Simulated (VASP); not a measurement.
# Cr: relaxation of cell and atoms with PBEsol

Cr:

```xyz
2
Lattice="-2.2180 2.2180 1.2064 2.2180 -2.2180 1.2064 2.2180 2.2180 -1.2064" Properties=species:S:1:pos:R:3 pbc="T T T"
Cr    0.0000    0.0000    0.0000
Cr    0.0000    2.2180    0.6032
```

```yaml
Program: VASP 6.6.1
Task: relaxation of cell and atoms
Functional: PBEsol
Potentials_or_basis: VASP PAW PBE potentials, release 64 (Cr_pv)
Cutoff: 600 eV
k_mesh: 26 × 26 × 26
Occupations: gaussian, width 0.1 eV
Spin: no spin polarisation
Dipole_correction: no
Further_INCAR_settings: ALGO = Fast; EDIFF = 1e-06; IBRION = 2; EDIFFG = -0.01; NSW = 100; ISIF = 3
```

```yaml
Relaxed_volume: 11.84 Å³/atom
Relaxed_cell: a = 3.363 Å, b = 3.363 Å, c = 3.363 Å, α = 97.32°, β = 97.32°, γ = 138.18°
Space_group_after_relaxing_to_0.1_Å: I4_1/amd (No. 141)
Energy_gained_by_relaxing: 0.2 meV/atom
Ionic_steps: 5
Pressure_after_relaxing: 0.0 GPa
Band_gap_on_the_k_mesh: zero (bands 12 and 13 overlap by 1.98 eV)
```

Stress tensor (GPa, compression positive):
```
-0.08  0.00  0.00
 0.00 -0.08  0.00
 0.00  0.00  0.07
```

The path:
```tsv
step	energy change (eV)	largest force (eV/Å)	pressure (GPa)	volume (Å³)
1	0.0000	0.0000	-0.39	23.74
2	-0.0003	0.0000	0.35	23.64
3	-0.0003	0.0000	0.19	23.65
4	-0.0003	0.0000	0.34	23.65
5	-0.0004	0.0000	-0.03	23.68
```

Final structure:
```
CELL_PARAMETERS angstrom
-2.22123 2.22123 1.20003
2.22123 -2.22123 1.20003
2.22123 2.22123 -1.20003
ATOMIC_POSITIONS crystal
Cr 0.00000 0.00000 0.00000
Cr 0.75000 0.25000 0.50000
```

Levels at points of the mesh, in eV from the Fermi level:
```
           k point  band 10  band 11  band 12  band 13  band 14  band 15
(0.00, 0.00, 0.00)    -2.46    -1.85     1.11     1.11     1.15     1.15
(0.50, 0.00, 0.00)    -1.84    -0.42    -0.23     0.17     1.22     2.18
(0.50, 0.50, 0.00)    -2.35    -1.09    -1.09     0.71     0.71     1.80
(0.50, 0.50, 0.50)    -1.79    -0.41    -0.41     0.58     0.58     1.39
```

It took 44 min on 1 thread of Oxide Virtual Turin-like Processor (shared host), peak memory 0.58 GiB.

Caveat: the PAW data sets were made with another functional, which shifts forces and pressure a little; the run has no spin polarisation. Spin polarisation is off, so any magnetic state and its effect on volume and gap are missing.
